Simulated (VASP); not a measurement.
Mg2CdTe3: single point with PBE

The system is Mg2CdTe3.

```
Mg Cd Te
1.0
     4.63346    0.00000    0.00000
    -2.31673    4.01269    0.00000
     0.00000    0.00000   22.64659
Mg Cd Te
4 2 6
Direct
  0.33333 0.66667 0.66424
  0.33333 0.66667 0.99947
  0.66667 0.33333 0.16424
  0.66667 0.33333 0.49947
  0.33333 0.66667 0.33322
  0.66667 0.33333 0.83322
  0.33333 0.66667 0.12422
  0.33333 0.66667 0.45976
  0.33333 0.66667 0.78909
  0.66667 0.33333 0.28909
  0.66667 0.33333 0.62422
  0.66667 0.33333 0.95976
```

| Item | Value |
| --- | --- |
| Program | VASP 6.6.1 |
| Task | single point |
| Functional | PBE |
| Potentials or basis | VASP PAW PBE potentials, release 64 (Mg, Cd, Te) |
| Cutoff | 520 eV |
| k mesh | 6 × 6 × 2 |
| Occupations | gaussian, width 0.02 eV |
| Spin | no spin polarisation |
| Dipole correction | no |
| Further INCAR settings | ALGO = Normal; EDIFF = 1e-06; NBANDS = 46 |

| Quantity | Value |
| --- | --- |
| Pressure | 0.0 GPa |
| Largest force | 0.019 eV/Å |
| Band gap on the k mesh | 1.49 eV |

Forces on the atoms (eV/Å):
```
Mg   0.000  0.000  0.001
Mg   0.000  0.000  0.001
Mg   0.000  0.000  0.001
Mg   0.000  0.000  0.001
Cd   0.000  0.000  0.000
Cd   0.000  0.000  0.000
Te   0.000  0.000 -0.001
Te   0.000  0.000  0.017
Te   0.000  0.000 -0.019
Te   0.000  0.000 -0.019
Te   0.000  0.000 -0.001
Te   0.000  0.000  0.017
```

Levels at points of the mesh, in eV from the valence-band top:
```csv
k point,band 32,band 33,band 34,band 35,band 36,band 37
"(0.00, 0.00, 0.00)",-0.04,0.00,0.00,1.49,2.02,2.55
"(0.50, 0.00, 0.00)",-0.87,-0.80,-0.63,2.27,2.74,2.80
"(0.00, 0.00, 0.50)",-0.02,-0.02,-0.02,1.82,1.82,2.56
"(0.50, 0.00, 0.50)",-1.04,-0.69,-0.69,2.49,2.49,2.93
```

Wall time 6.7 min on 1 thread of Intel(R) Xeon(R) Processor (Emerald Rapids), with other jobs on the host, peak memory 0.63 GiB.

Caveat: spin-orbit coupling is left out, which moves the levels of the heavy elements. A k mesh can miss the band edges.
